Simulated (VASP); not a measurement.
# OH in VASP: single point with PBE+D3(BJ)

Aim: the single point of OH with PBE+D3(BJ).

Everything below comes from runs of VASP 6.6.1. Logs are shortened: lines on timing, memory, paths and dates and some standing lists are left out, and cuts for length are marked.

## (1) The cell of the first run

The cell holds a molecule in a box, 2 atoms: a = 7.667 Å, b = 7.667 Å, c = 26.307 Å, α = 90.00°, β = 90.00°, γ = 120.00°.

## (2) Single point, PBE+D3(BJ), collinear spin, ferromagnetic start

The input, INCAR:

```
PREC = Accurate
ENCUT = 520
EDIFF = 1E-6
ISMEAR = 0
SIGMA = 0.05
LREAL = False
LASPH = True
NELM = 200
ALGO = Normal
ISIF = 2
LWAVE = False
LCHARG = False
ISPIN = 2
MAGMOM = 1 0
LORBIT = 11
LDIPOL = True
IDIPOL = 3
DIPOL = 0.5 0.5 0.659
GGA = PE
IVDW = 12
NBANDS = 14
GGA_COMPAT = False
NELMDL = -8
```

The input, KPOINTS:

```
regular mesh
0
Gamma
  3 3 1
```

The input, POSCAR:

```
HO
1.0
    7.6671877233      0.0000000000      0.0000000000
   -3.8335938617      6.6399793440      0.0000000000
    0.0000000000      0.0000000000     26.3071453509
O H
1 1
Direct
    0.2667200568      0.4690929201      0.6649388056
    0.1290312601      0.3715308993      0.6540584841
```

Potentials or basis: VASP PAW PBE potentials, release 64 (O, H).

Launch:

```bash
cat potpaw_PBE.64/O/POTCAR potpaw_PBE.64/H/POTCAR > POTCAR
mpirun -np 1 vasp_std > vasp.out
```

OUTCAR:

```text
PREC = Accurate
   ENCUT = 520
   EDIFF = 1E-6
   ISMEAR = 0
   LREAL = False
   LASPH = True
   NELM = 200
   ISIF = 2
   ISPIN = 2
   LORBIT = 11
   GGA = PE
   IVDW = 12
   NELMDL = -8
 IVDW          = 12

 ion  position               nearest neighbor table
   1  0.267  0.469  0.665-   2 0.98
   2  0.129  0.372  0.654-   1 0.98

  LATTYP: Found a hexagonal cell.
 ALAT       =     7.6671877233
 C/A-ratio  =     3.4311335916

  Lattice vectors:

 A1 = (   7.6671877233,   0.0000000000,   0.0000000000)
 A2 = (  -3.8335938617,   6.6399793440,   0.0000000000)
 A3 = (   0.0000000000,   0.0000000000,  26.3071453509)

Analysis of symmetry for initial positions (statically):
=====================================================================
 Subroutine PRICEL returns:
 Original cell was already a primitive cell.

 Routine SETGRP: Setting up the symmetry group for a
 hexagonal supercell.

 Subroutine GETGRP returns: Found  1 space group operations
 (whereof  1 operations were pure point group operations)
 out of a pool of 24 trial point group operations.

The static configuration has the point symmetry C_1 .

Analysis of symmetry for dynamics (positions and initial velocities):
=====================================================================
 Subroutine PRICEL returns:
 Original cell was already a primitive cell.

 Routine SETGRP: Setting up the symmetry group for a
 hexagonal supercell.

 Subroutine GETGRP returns: Found  1 space group operations
 (whereof  1 operations were pure point group operations)
 out of a pool of 24 trial point group operations.

The dynamic configuration has the point symmetry C_1 .

Analysis of structural, dynamic, and magnetic symmetry:
=====================================================================
 Subroutine PRICEL returns:
 Original cell was already a primitive cell.

 Routine SETGRP: Setting up the symmetry group for a
 hexagonal supercell.

 Subroutine GETGRP returns: Found  1 space group operations
 (whereof  1 operations were pure point group operations)
 out of a pool of 24 trial point group operations.

The overall configuration has the point symmetry C_1 .

 Subroutine INISYM returns: Found  1 space group operations
 (whereof  1 operations are pure point group operations),
 and found     1 'primitive' translations

----------------------------------------------------------------------------------------

                                     Primitive cell

  volume of cell :    1339.2959

  direct lattice vectors                    reciprocal lattice vectors
     7.667187723  0.000000000  0.000000000     0.130425918  0.075301439  0.000000000
    -3.833593862  6.639979344  0.000000000     0.000000000  0.150602878  0.000000000
     0.000000000  0.000000000 26.307145351     0.000000000  0.000000000  0.038012486

  length of vectors
     7.667187723  7.667187723 26.307145351     0.150602878  0.150602878  0.038012486

  position of ions in fractional coordinates (direct lattice)
     0.266720057  0.469092920  0.664938806
     0.129031260  0.371530899  0.654058484

  ion indices of the primitive-cell ions
   primitive index   ion index
                 1           1
                 2           2

----------------------------------------------------------------------------------------

 KPOINTS: regular mesh

Automatic generation of k-mesh.
 Grid dimensions read from file:
 generate k-points for:    3    3    1

 Generating k-lattice:

  Cartesian coordinates                     Fractional coordinates (reciprocal lattice)
     0.043475306  0.025100480  0.000000000     0.333333333  0.000000000  0.000000000
     0.000000000  0.050200959  0.000000000     0.000000000  0.333333333  0.000000000
     0.000000000  0.000000000  0.038012486     0.000000000  0.000000000  1.000000000

  Length of vectors
     0.050200959  0.050200959  0.038012486

  Shift w.r.t. Gamma in fractional coordinates (k-lattice)
     0.000000000  0.000000000  0.000000000

 Subroutine IBZKPT returns following result:
 ===========================================
[... 25 lines left out ...]
   LASPH  =      T    aspherical Exc in radial PAW
   ENCUT  =  520.0 eV  38.22 Ry    6.18 a.u.  14.26 14.26 48.91*2*pi/ulx,y,z
   NELM   =    200;   NELMIN=  2; NELMDL= -8     # of ELM steps
   EDIFF  = 0.1E-05   stopping-criterion for ELM
   LREAL  =      F    real-space projection
   EDIFFG = 0.1E-04   stopping-criterion for IOM
   NSW    =      0    number of steps for IOM
   IBRION =     -1    ionic relax: 0-MD 1-quasi-New 2-CG
   NFREE  =      0    steps in history (QN), initial steepest desc. (CG)
   ISIF   =      2    stress and relaxation
   ISYM   =      2    0-nonsym 1-usesym 2-fastsym
   POTIM  = 0.5000    time-step for ionic-motion
   TEBEG  =    0.0;   TEEND  =   0.0 temperature during run
   PSTRESS=    0.0 pullay stress
   NELECT =       7.0000    total number of electrons
   NUPDOWN=      -1.0000    fix difference up-down
   EMIN   =  10.00;   EMAX   =-10.00  energy-range for DOS
   EFERMI =   0.00;   METHOD = LEGACY
   ISMEAR =     0;   SIGMA  =   0.05  broadening in eV -4-tet -1-fermi 0-gaus
   EFERMI_NEDOS =   21; number of points for ismear=-14 and -15
   IALGO  =     38    algorithm
   IMIX   =      4    mixing-type and parameters
     AMIX     =   0.40;   BMIX     =  1.00
     AMIX_MAG =   1.60;   BMIX_MAG =  1.00
  volume/ion in A,a.u.               =     669.65      4519.01
  Fermi-wavevector in a.u.,A,eV,Ry     =   0.284107  0.536884  1.098219  0.080717
  Thomas-Fermi vector in A             =   1.136567
   LORBIT       =     11    0 simple, 1 ext, 2 COOP (PROOUT), +10 PAW based schemes
   GGA     = PE    functional components
   LHFCALC =     F    Hartree Fock is set to
   AEXX    =    0.0000 exact exchange contribution
   IVDW    =    12    specifies the selected vdW correction
   LEPSILON=     F    determine dielectric tensor
   LRPA    =     F    only Hartree local field effects (RPA)
 spin polarized calculation
 Gauss-broadening in eV      SIGMA  =   0.05
  energy-cutoff  :      520.00
  volume of cell :     1339.30
 maximum number of plane-waves:     36115
 NGX is ok and might be reduce to    60

 number of electron       7.0000003 magnetization       1.0000001

 dipolmoment           0.000000      0.000000      0.095653 electrons x Angstroem

 Free energy of the ion-electron system (eV)
  ---------------------------------------------------
  ext. energy  EPLUGINS =         0.00000000
  ---------------------------------------------------
  free energy    TOTEN  =        -7.56818742 eV

  energy without entropy =       -7.53997965  energy(sigma->0) =       -7.55408353

 E-fermi :  -7.1014     XC(G=0):  -0.3716

 val. band max:       -7.1014251740   @ k =   0.3333   0.0000   0.0000
 cond. band min:      -7.1013287925   @ k =   0.3333   0.3333   0.0000
 fundamental gap:      0.0000963815
 Fermi energy:        -7.1013616079

 spin component 1

 k-point     1 :       0.0000    0.0000    0.0000
  band No.  band energies     occupation
      1     -25.3813      1.00000
      2     -11.5972      1.00000
      3      -8.9259      1.00000
      4      -8.9256      1.00000
      5      -1.0539      0.00000
      6       0.0020      0.00000
      7       0.2108      0.00000
      8       0.6455      0.00000
      9       0.7015      0.00000
     10       1.4263      0.00000
     11       1.7491      0.00000
     12       1.9779      0.00000
     13       2.3768      0.00000
     14       2.7811      0.00000
[... 53 lines left out ...]
  band No.  band energies     occupation
      1     -25.3813      1.00000
      2     -11.5975      1.00000
      3      -8.9264      1.00000
      4      -8.9256      1.00000
      5      -0.5755      0.00000
      6       0.6696      0.00000
      7       0.7170      0.00000
      8       1.0811      0.00000
      9       1.1734      0.00000
     10       1.1828      0.00000
     11       1.2602      0.00000
     12       1.3800      0.00000
     13       1.3812      0.00000
     14       1.6963      0.00000
 Fermi energy:        -7.1013616079

 spin component 2

 k-point     1 :       0.0000    0.0000    0.0000
  band No.  band energies     occupation
      1     -24.0048      1.00000
      2     -11.0217      1.00000
      3      -7.1015      0.50111
      4      -7.1004      0.48862
      5      -0.9784      0.00000
      6       0.0010      0.00000
      7       0.2150      0.00000
      8       0.6523      0.00000
      9       0.7129      0.00000
     10       1.4632      0.00000
     11       1.7682      0.00000
     12       1.9970      0.00000
     13       2.4861      0.00000
     14       2.8129      0.00000
[... 54 lines left out ...]
      1     -24.0048      1.00000
      2     -11.0221      1.00000
      3      -7.1019      0.50552
      4      -7.1013      0.49963
      5      -0.4591      0.00000
      6       0.7035      0.00000
      7       0.7316      0.00000
      8       1.0909      0.00000
      9       1.1744      0.00000
     10       1.1802      0.00000
     11       1.2773      0.00000
     12       1.3760      0.00000
     13       1.3773      0.00000
     14       1.7058      0.00000

------------------------ aborting loop because EDIFF is reached ----------------------------------------

 vacuum level on the upper side and lower side of the slab       (xc-potential included)         0.169        -0.164

 Edisp (eV)   -0.00443

 E8    (eV) :    -0.0010

  FORCE on cell =-STRESS in cart. coord.  units (eV):
  Direction    XX          YY          ZZ          XY          YZ          ZX
  --------------------------------------------------------------------------------------
  -------------------------------------------------------------------------------------
  Total       0.02943     0.02169    -0.03022     0.07219     0.03330     0.03506
  in kB       0.03520     0.02594    -0.03615     0.08636     0.03983     0.04195
  external pressure =        0.01 kB  Pullay stress =        0.00 kB

 VOLUME and BASIS-vectors are now :
 -----------------------------------------------------------------------------
  energy-cutoff  :      520.00
  volume of cell :     1339.30
      direct lattice vectors                 reciprocal lattice vectors
     7.667187723  0.000000000  0.000000000     0.130425918  0.075301439  0.000000000
    -3.833593862  6.639979344  0.000000000     0.000000000  0.150602878  0.000000000
     0.000000000  0.000000000 26.307145351     0.000000000  0.000000000  0.038012486

 POSITION                                       TOTAL-FORCE (eV/Angst)
 -----------------------------------------------------------------------------------
      0.24668      3.11477     17.49264         0.122564      0.116334      0.033338
     -0.43499      2.46696     17.20641        -0.122564     -0.116334     -0.033338
 -----------------------------------------------------------------------------------
    total drift:                                0.000024     -0.000116     -0.000482

  FREE ENERGIE OF THE ION-ELECTRON SYSTEM (eV)
  ---------------------------------------------------
  free  energy   TOTEN  =        -7.5726219089 eV

  energy  without entropy=       -7.5444141325  energy(sigma->0) =       -7.55851802

 vacuum level on the upper side and lower side of the slab         0.242        -0.098

 total charge

# of ion       s       p       d       tot
------------------------------------------
    1        1.602   3.247   0.000   4.850
    2        0.619   0.113   0.000   0.731
--------------------------------------------------
tot          2.221   3.360   0.000   5.581

 magnetization (x)

# of ion       s       p       d       tot
------------------------------------------
    1        0.009   0.763   0.000   0.772
    2       -0.013   0.010   0.000  -0.003
--------------------------------------------------
tot         -0.004   0.772   0.000   0.768
```

It took 12 min on 1 thread of Intel Xeon 8481C, shared host; peak memory 1.7 GiB.

Results:

```yaml
Free_energy: -7.5726 eV
Largest_force: 0.172 eV/Å
Gap_between_the_frontier_levels: zero (filled and empty bands touch)
Net_moment: 1.00 μB per cell
Site_moments: O +0.77; H -0.00 μB
Valence_electrons_inside_the_program's_atomic_spheres: O 4.85; H 0.73
Dispersion_energy_per_atom: -0.002 eV
```

Forces on the atoms (eV/Å):
```
O    0.123  0.116  0.033
H   -0.123 -0.116 -0.033
```
